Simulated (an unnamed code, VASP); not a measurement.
## SiC in VASP and in the unnamed code

```xyz
8
Lattice="-3.0760 0.0000 0.0000 -1.5380 -2.6639 0.0000 -3.4605 -1.9979 10.0960" Properties=species:S:1:pos:R:3 pbc="T T T"
Si   -1.5380   -0.8880    6.6003
Si   -1.5380   -0.8880    1.5523
Si   -3.0760   -1.7759    9.1243
Si   -3.0760   -1.7759    4.0763
C    -1.5380   -0.8880    8.5437
C    -1.5380   -0.8880    3.4957
C    -3.0760   -1.7759    0.9717
C    -3.0760   -1.7759    6.0197
```

Alike in both runs: task single point; functional r2SCAN; k mesh 8 × 8 × 3; occupations gaussian, width 0.05 eV; no spin polarisation.

|  | VASP | unnamed code |
| --- | --- | --- |
| version | VASP 6.6.1 | unnamed code |
| potentials or method | VASP PAW PBE potentials, release 64 (Si, C) | scalar-relativistic, plane waves, PAW |
| plane-wave cutoff (eV) | 520 | 500 |
| valence electrons in the cell | 32 | 32 |

|  | VASP | unnamed code | unnamed code less VASP |
| --- | --- | --- | --- |
| gap on the k mesh at the Fermi level (eV) | 0.71 | 0.71 | +0.005 |
| least direct gap on the mesh (eV) | 1.39 | 1.40 | +0.004 |
| pressure (GPa) | 0.3 | 0.4 | +0.14 |
| traceless stress, the component that is largest in VASP (GPa) | -12.03 | -11.98 | +0.055 |
| rms of the force components (eV/Å) | 0.779 | 0.779 | -0.0002 |

VASP's potentials were made for PBE, not for r2SCAN. Atom by atom the forces differ by 0.007 eV/Å (rms over components). The functional is the same, so the differences come from potentials, cutoffs and numerics.

Run times:

|  | VASP | unnamed code |
| --- | --- | --- |
| wall time | not given | 29 s |
| run on | 1 core | 2 threads |
| processor | AMD EPYC 7R13 (Zen 3) | Intel Xeon at 2.5 GHz (Skylake/Cascade Lake) |
| launch command | `mpirun -np 1 vasp_std > vasp.out` | `dft run input.yaml --threads 2 --pin off --max-ram 5120MiB --backend cpu --events-out ev --progress --plain --runs-dir out` |

Each run was timed once on a host shared with other jobs, which can slow it. A time includes anything else that the run computed. The unnamed code was a development build. These times show the scale of the cost.
